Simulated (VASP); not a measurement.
# TaSi4W (P-3m1) in VASP: single point with PBE

Aim: the single point of TaSi4W with PBE.

All numbers are computed with VASP 6.6.1; they aren't measurements. Logs are shortened: lines on timing, memory, paths and dates and some standing lists are left out, and cuts for length are marked.

### Step 1. The cell of the first run

The structure is trigonal, space group P-3m1 (No. 164). Conventional cell: a = 2.956 Å, b = 2.956 Å, c = 11.986 Å, α = 90.00°, β = 90.00°, γ = 120.00°. Ta (site symmetry -3m) has 6 Si at 2.70 Å and 6 Ta at 2.96 Å within 3.6 Å. Within 3.4 Å of Si (site symmetry 3m) lie 3 W at 2.58 Å and 9 Si at 2.60 to 2.96 Å. Within 3.4 Å of Si (site symmetry 3m) lie 9 Si at 2.60 to 2.96 Å and 3 Ta at 2.70 Å. Within 3.4 Å of W (site symmetry -3m) lie 6 Si at 2.58 Å and 6 W at 2.96 Å.

The cell was generated, and may not be a known phase.

### Step 2. Single point, PBE

File INCAR:

```
PREC = Accurate
ENCUT = 500
EDIFF = 1E-6
ISMEAR = 0
SIGMA = 0.2
LREAL = False
LASPH = True
NELM = 120
ALGO = Normal
ISIF = 2
LWAVE = False
LCHARG = False
GGA = PE
NBANDS = 30
GGA_COMPAT = False
```

File KPOINTS:

```
Automatic mesh
0
Gamma
  6 6 2
```

File POSCAR:

```
TaSi4W
1.0
    2.9563454798      0.0000000000      0.0000000000
   -1.4781727399      2.5602702879      0.0000000000
    0.0000000000      0.0000000000     11.9862853564
Ta Si W
1 4 1
Direct
    0.0000000000      0.0000000000      0.5000000000
    0.6666666667      0.3333333333      0.8380440765
    0.6666666667      0.3333333333      0.3252687488
    0.3333333333      0.6666666667      0.6747312512
    0.3333333333      0.6666666667      0.1619559235
    0.0000000000      0.0000000000      0.0000000000
```

Potentials or basis: VASP PAW PBE potentials, release 64 (Ta_pv, Si, W_sv).

Run with:

```console
> cat potpaw_PBE.64/Ta_pv/POTCAR potpaw_PBE.64/Si/POTCAR potpaw_PBE.64/W_sv/POTCAR > POTCAR
> mpirun -np 1 vasp_std > vasp.out
```

OUTCAR:

```text
PREC = Accurate
   ENCUT = 500
   EDIFF = 1E-6
   ISMEAR = 0
   LREAL = False
   LASPH = True
   NELM = 120
   ISIF = 2
   GGA = PE

 ion  position               nearest neighbor table
   1  0.000  0.000  0.500-   3 2.70   4 2.70   3 2.70   4 2.70   3 2.70   4 2.70
   2  0.667  0.333  0.838-   6 2.58   6 2.58   6 2.58   4 2.60   4 2.60   4 2.60
   3  0.667  0.333  0.325-   5 2.60   5 2.60   5 2.60   1 2.70   1 2.70   1 2.70
   4  0.333  0.667  0.675-   2 2.60   2 2.60   2 2.60   1 2.70   1 2.70   1 2.70
   5  0.333  0.667  0.162-   6 2.58   6 2.58   6 2.58   3 2.60   3 2.60   3 2.60
   6  0.000  0.000  0.000-   2 2.58   5 2.58   2 2.58   5 2.58   2 2.58   5 2.58

  LATTYP: Found a hexagonal cell.
 ALAT       =     2.9563454798
 C/A-ratio  =     4.0544264662

  Lattice vectors:

 A1 = (   2.9563454798,   0.0000000000,   0.0000000000)
 A2 = (  -1.4781727399,   2.5602702879,   0.0000000000)
 A3 = (   0.0000000000,   0.0000000000,  11.9862853564)

Analysis of symmetry for initial positions (statically):
=====================================================================
 Subroutine PRICEL returns:
 Original cell was already a primitive cell.

 Routine SETGRP: Setting up the symmetry group for a
 hexagonal supercell.

 Subroutine GETGRP returns: Found 12 space group operations
 (whereof 12 operations were pure point group operations)
 out of a pool of 24 trial point group operations.

The static configuration has the point symmetry D_3d.

Analysis of symmetry for dynamics (positions and initial velocities):
=====================================================================
 Subroutine PRICEL returns:
 Original cell was already a primitive cell.

 Routine SETGRP: Setting up the symmetry group for a
 hexagonal supercell.

 Subroutine GETGRP returns: Found 12 space group operations
 (whereof 12 operations were pure point group operations)
 out of a pool of 24 trial point group operations.

The dynamic configuration has the point symmetry D_3d.

 Subroutine INISYM returns: Found 12 space group operations
 (whereof 12 operations are pure point group operations),
 and found     1 'primitive' translations

----------------------------------------------------------------------------------------

                                     Primitive cell

  volume of cell :      90.7247

  direct lattice vectors                    reciprocal lattice vectors
     2.956345480  0.000000000  0.000000000     0.338255460  0.195291881  0.000000000
    -1.478172740  2.560270288  0.000000000     0.000000000  0.390583762  0.000000000
     0.000000000  0.000000000 11.986285356     0.000000000  0.000000000  0.083428683

  length of vectors
     2.956345480  2.956345480 11.986285356     0.390583762  0.390583762  0.083428683

  position of ions in fractional coordinates (direct lattice)
     0.000000000  0.000000000  0.500000000
     0.666666667  0.333333333  0.838044076
     0.666666667  0.333333333  0.325268749
     0.333333333  0.666666667  0.674731251
     0.333333333  0.666666667  0.161955924
     0.000000000  0.000000000  0.000000000

  ion indices of the primitive-cell ions
   primitive index   ion index
                 1           1
                 2           2
                 3           3
                 4           4
                 5           5
                 6           6

----------------------------------------------------------------------------------------

 KPOINTS: Automatic mesh

Automatic generation of k-mesh.
 Grid dimensions read from file:
 generate k-points for:    6    6    2

 Generating k-lattice:

  Cartesian coordinates                     Fractional coordinates (reciprocal lattice)
     0.056375910  0.032548647  0.000000000     0.166666667  0.000000000  0.000000000
     0.000000000  0.065097294  0.000000000     0.000000000  0.166666667  0.000000000
     0.000000000  0.000000000  0.041714341     0.000000000  0.000000000  0.500000000

  Length of vectors
     0.065097294  0.065097294  0.041714341

  Shift w.r.t. Gamma in fractional coordinates (k-lattice)
     0.000000000  0.000000000  0.000000000

 Subroutine IBZKPT returns following result:
 ===========================================

 Found     14 irreducible k-points:

 Following reciprocal coordinates:
            Coordinates               Weight
  0.000000  0.000000  0.000000      1.000000
  0.166667  0.000000  0.000000      6.000000
  0.333333 -0.000000  0.000000      6.000000
  0.500000  0.000000  0.000000      3.000000
  0.166667  0.166667  0.000000      6.000000
  0.333333  0.166667  0.000000     12.000000
  0.333333  0.333333  0.000000      2.000000
  0.000000  0.000000  0.500000      1.000000
  0.166667  0.000000  0.500000      6.000000
  0.333333 -0.000000  0.500000      6.000000
  0.500000  0.000000  0.500000      3.000000
  0.166667  0.166667  0.500000      6.000000
  0.333333  0.166667  0.500000     12.000000
  0.333333  0.333333  0.500000      2.000000
   k-points           NKPTS =     14   k-points in BZ     NKDIM =     14   number of bands    NBANDS=     30
   number of dos      NEDOS =    301   number of ions     NIONS =      6
   total plane-waves  NPLWV =  51840
   dimension x,y,z NGX =    24 NGY =   24 NGZ =   90
   dimension x,y,z NGXF=    48 NGYF=   48 NGZF=  180
   ions per type =               1   4   1
   NGX,Y,Z   is equivalent  to a cutoff of  13.50, 13.50, 12.48 a.u.
   NGXF,Y,Z  is equivalent  to a cutoff of  26.99, 26.99, 24.97 a.u.
 SYSTEM =  unknown system
   PREC   = accura    normal or accurate (medium, high low for compatibility)
   ISTART =      0    job   : 0-new  1-cont  2-samecut
   ICHARG =      2    charge: 1-file 2-atom 10-const
   ISPIN  =      1    spin polarized calculation?
   LNONCOLLINEAR =      F non collinear calculations
   LSORBIT =      F    spin-orbit coupling
   LASPH  =      T    aspherical Exc in radial PAW
   ENCUT  =  500.0 eV  36.75 Ry    6.06 a.u.   5.39  5.39 21.85*2*pi/ulx,y,z
   NELM   =    120;   NELMIN=  2; NELMDL= -5     # of ELM steps
   EDIFF  = 0.1E-05   stopping-criterion for ELM
   LREAL  =      F    real-space projection
[... 7 lines left out ...]
   TEBEG  =    0.0;   TEEND  =   0.0 temperature during run
   PSTRESS=    0.0 pullay stress
   NELECT =      41.0000    total number of electrons
   NUPDOWN=      -1.0000    fix difference up-down
   EMIN   =  10.00;   EMAX   =-10.00  energy-range for DOS
   EFERMI =   0.00;   METHOD = LEGACY
   ISMEAR =     0;   SIGMA  =   0.20  broadening in eV -4-tet -1-fermi 0-gaus
   EFERMI_NEDOS =   21; number of points for ismear=-14 and -15
   IALGO  =     38    algorithm
   IMIX   =      4    mixing-type and parameters
     AMIX     =   0.40;   BMIX     =  1.00
     AMIX_MAG =   1.60;   BMIX_MAG =  1.00
  volume/ion in A,a.u.               =      15.12       102.04
  Fermi-wavevector in a.u.,A,eV,Ry     =   1.256303  2.374068 21.474022  1.578296
  Thomas-Fermi vector in A             =   2.390017
   LORBIT       =      0    0 simple, 1 ext, 2 COOP (PROOUT), +10 PAW based schemes
   GGA     = PE    functional components
   LHFCALC =     F    Hartree Fock is set to
   AEXX    =    0.0000 exact exchange contribution
   IVDW    =     0    specifies the selected vdW correction
   LEPSILON=     F    determine dielectric tensor
   LRPA    =     F    only Hartree local field effects (RPA)
 non-spin polarized calculation
 Gauss-broadening in eV      SIGMA  =   0.20
  energy-cutoff  :      500.00
  volume of cell :       90.72
 maximum number of plane-waves:      2348
 NGX is ok and might be reduce to    24

 number of electron      41.0000001 magnetization

 Free energy of the ion-electron system (eV)
  ---------------------------------------------------
  ext. energy  EPLUGINS =         0.00000000
  ---------------------------------------------------
  free energy    TOTEN  =       -46.20378517 eV

  energy without entropy =      -46.13126888  energy(sigma->0) =      -46.16752702

 E-fermi :   9.2840     XC(G=0): -11.9214

 val. band max:        9.2700450986   @ k =   0.1667   0.1667   0.0000
 cond. band min:       9.2879830942   @ k =   0.1667   0.0000   0.5000
 fundamental gap:      0.0179379956
 Fermi energy:         9.2839799491

 k-point     1 :       0.0000    0.0000    0.0000
  band No.  band energies     occupation
      1     -64.3401      2.00000
      2     -28.6486      2.00000
      3     -28.2799      2.00000
      4     -28.2799      2.00000
      5     -25.0544      2.00000
      6     -24.4347      2.00000
[... 22 lines left out ...]
     29      15.9007      0.00000
     30      16.7850      0.00000

 k-point     2 :       0.1667    0.0000    0.0000
  band No.  band energies     occupation
      1     -64.3288      2.00000
      2     -28.6222      2.00000
      3     -28.4456      2.00000
      4     -28.3186      2.00000
      5     -25.0182      2.00000
      6     -24.6608      2.00000
[... 22 lines left out ...]
     29      14.6994      0.00000
     30      15.5654      0.00000

 k-point     3 :       0.3333   -0.0000    0.0000
  band No.  band energies     occupation
      1     -64.3063      2.00000
      2     -28.7659      2.00000
      3     -28.5691      2.00000
      4     -28.3951      2.00000
      5     -25.0913      2.00000
      6     -24.9449      2.00000
[... 22 lines left out ...]
     29      13.7728      0.00000
     30      14.2877      0.00000

 k-point     4 :       0.5000    0.0000    0.0000
  band No.  band energies     occupation
      1     -64.2950      2.00000
      2     -28.9209      2.00000
      3     -28.5424      2.00000
      4     -28.4329      2.00000
      5     -25.2968      2.00000
      6     -24.9079      2.00000
[... 286 lines left out ...]
     29      14.0059      0.00000
     30      14.8120      0.00000

 k-point    13 :       0.3333    0.1667    0.5000
  band No.  band energies     occupation
      1     -64.2950      2.00000
      2     -28.8407      2.00000
      3     -28.5425      2.00000
      4     -28.5183      2.00000
      5     -25.1898      2.00000
      6     -24.9081      2.00000
[... 22 lines left out ...]
     29      13.6742      0.00000
     30      14.6698      0.00000

 k-point    14 :       0.3333    0.3333    0.5000
  band No.  band energies     occupation
      1     -64.2894      2.00000
      2     -28.7303      2.00000
      3     -28.7303      2.00000
      4     -28.5291      2.00000
      5     -25.0409      2.00000
      6     -25.0409      2.00000
[... 22 lines left out ...]
     29      13.0227      0.00000
     30      14.3465      0.00000

------------------------ aborting loop because EDIFF is reached ----------------------------------------

  FORCE on cell =-STRESS in cart. coord.  units (eV):
  Direction    XX          YY          ZZ          XY          YZ          ZX
  --------------------------------------------------------------------------------------
  -------------------------------------------------------------------------------------
  Total        0.0652256      0.0652256      0.1287156      0.0000000      0.0000000     -0.0000000
  in kB        1.1518692      1.1518692      2.2730868      0.0000000      0.0000000     -0.0000000
  external PRESSURE =       1.5256084 kB  Pullay stress =       0.0000000 kB

 VOLUME and BASIS-vectors are now :
 -----------------------------------------------------------------------------
  energy-cutoff  :      500.00
  volume of cell :       90.72
      direct lattice vectors                 reciprocal lattice vectors
     2.956345480  0.000000000  0.000000000     0.338255460  0.195291881  0.000000000
    -1.478172740  2.560270288  0.000000000     0.000000000  0.390583762  0.000000000
     0.000000000  0.000000000 11.986285356     0.000000000  0.000000000  0.083428683

 POSITION                                       TOTAL-FORCE (eV/Angst)
 -----------------------------------------------------------------------------------
      0.00000      0.00000      5.99314        -0.000000      0.000000      0.000000
      1.47817      0.85342     10.04504         0.000000      0.000000      0.012678
      1.47817      0.85342      3.89876        -0.000000      0.000000      0.025701
     -0.00000      1.70685      8.08752         0.000000      0.000000     -0.025701
     -0.00000      1.70685      1.94125         0.000000      0.000000     -0.012678
      0.00000      0.00000      0.00000        -0.000000      0.000000      0.000000
 -----------------------------------------------------------------------------------
    total drift:                               -0.000000      0.000000      0.000000

  FREE ENERGIE OF THE ION-ELECTRON SYSTEM (eV)
  ---------------------------------------------------
  free  energy   TOTEN  =       -46.2037851653 eV

  energy  without entropy=      -46.1312688836  energy(sigma->0) =      -46.16752702
```

It took 41 s on 1 thread of Intel Xeon (Emerald Rapids), shared host; peak memory 0.23 GiB.

Results:

```yaml
Free_energy: -46.2038 eV
Pressure: 0.2 GPa
Largest_force: 0.026 eV/Å
Band_gap_on_the_k_mesh: zero (an odd number of electrons rules out a gap without spin polarisation)
```

Forces on the atoms (eV/Å):
```
Ta   0.000  0.000  0.000
Si   0.000  0.000  0.013
Si   0.000  0.000  0.026
Si   0.000  0.000 -0.026
Si   0.000  0.000 -0.013
W    0.000  0.000  0.000
```

Caveat: the k points lie up to 0.41 Å⁻¹ apart, too coarse for converged energies and pressures of a metal; spin-orbit coupling is left out, which moves the levels of the heavy elements; an odd number of electrons without spin polarisation forces a metal; a magnetic or distorted state may lie lower.
